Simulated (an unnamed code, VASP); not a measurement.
**One calculation of LaAgS2, two programs**

File POSCAR:

```
LaAgS2
1.0
    2.1300357330      1.2297767038      5.9292429082
   -2.1300357330      1.2297767038      5.9292429082
    0.0000000000     -2.4595534076      5.9292429082
Ag La S
1 1 2
Direct
    1.0000000000      0.0000000000      0.0000000000
    0.5000000000      0.5000000000      0.5000000000
    0.2517964132      0.2517964132      0.2517964132
    0.7482035868      0.7482035868      0.7482035868
```

File INCAR.step1:

```
PREC = Accurate
ENCUT = 520
ISMEAR = 0
SIGMA = 0.01
LREAL = False
LASPH = True
NELM = 100
NBANDS = 25
GGA = PE
ALGO = Normal
EDIFF = 1E-4
LWAVE = True
LCHARG = False
```

The input INCAR.step2:

```
PREC = Accurate
ENCUT = 520
EDIFF = 1E-6
ISMEAR = 0
SIGMA = 0.01
LREAL = False
LASPH = True
NELM = 100
ALGO = Normal
ISIF = 2
LWAVE = False
LCHARG = False
METAGGA = R2SCAN
LMIXTAU = True
NBANDS = 25
ISTART = 1
```

Contents of KPOINTS:

```
regular mesh
0
Gamma
  8 8 8
```

Input for the unnamed code:

```yaml
crystal:
  lattice:
    - [2.130035733, 1.2297767038, 5.9292429082]
    - [-2.130035733, 1.2297767038, 5.9292429082]
    - [0.0, -2.4595534076, 5.9292429082]
  atoms:
    - { symbol: Ag, position: [1.0, 0.0, 0.0] }
    - { symbol: La, position: [0.5, 0.5, 0.5] }
    - { symbol: S, position: [0.2517964132, 0.2517964132, 0.2517964132] }
    - { symbol: S, position: [0.7482035868, 0.7482035868, 0.7482035868] }
kpoints:
  mp_grid: { grid: [8, 8, 8] }
  band_path:
    path:
      - [0.0, 0.0, 0.0]
      - [0.5, 0.5, 0.5]
      - [0.8046544142, 0.1953455858, 0.5]
      - [0.5, -0.1953455858, 0.1953455858]
      - [0.5, 0.0, 0.0]
      - [0.3476727929, -0.3476727929, 0.0]
      - [0.6523272071, 0.0, 0.3476727929]
      - [0.5, 0.0, 0.5]
      - [0.0, 0.25, 0.25]
      - [0.002604, 0.257812, 0.257812]
      - [0.026042, 0.296875, 0.296875]
    npoints: 1
hamiltonian:
  xc: r2scan
scf:
  occupations: { method: fixed }
  n_extra_bands: 5
output:
  forces: true
  stress: true
  eigenvalues: true
```

Alike in both runs: task single point; functional r2SCAN; k mesh 8 × 8 × 8; no spin polarisation.

|  | VASP | unnamed code |
| --- | --- | --- |
| version | VASP 6.6.1 | unnamed code |
| potentials or method | VASP PAW PBE potentials, release 64 (Ag, La, S) | plane waves, PAW |
| plane-wave cutoff (eV) | 520 | 500 |
| occupations | gaussian, width 0.01 eV | fixed |
| valence electrons in the cell | 34 | 42 |

VASP gave:

- gap on the k mesh at the Fermi level (eV): 2.60
- pressure (GPa): -0.2
- rms of the force components (eV/Å): 0.003

**Question.** Which values does the unnamed code return?

**Answer.** gap on the k mesh at the Fermi level (eV): 2.60; pressure (GPa): 0.0; rms of the force components (eV/Å): 0.000.

VASP's potentials were made for PBE, not for r2SCAN. Atom by atom the forces differ by 0.004 eV/Å (rms over components). VASP's potentials hold 34 valence electrons a cell and the unnamed code's 42, so a difference there can come from the potentials and not from the codes.

Neither program's run includes spin-orbit coupling.

How long it took:

|  | unnamed code | VASP |
| --- | --- | --- |
| wall time | 9.5 s | not given |
| run on | 4 threads | 1 core |
| processor | AMD EPYC (Zen 3) | AMD EPYC 9R45 (Zen 5) |
| launch command | `dft run input.yaml --threads 4 --pin off --max-ram 4608MiB --backend cpu --events-out ev --progress --plain --runs-dir out` | `mpirun -np 1 vasp_std > vasp.out` |

Each run was timed once on a shared host, so it is rough. A time includes anything else that the run computed. The unnamed code was a development build. These times show the scale of the cost.
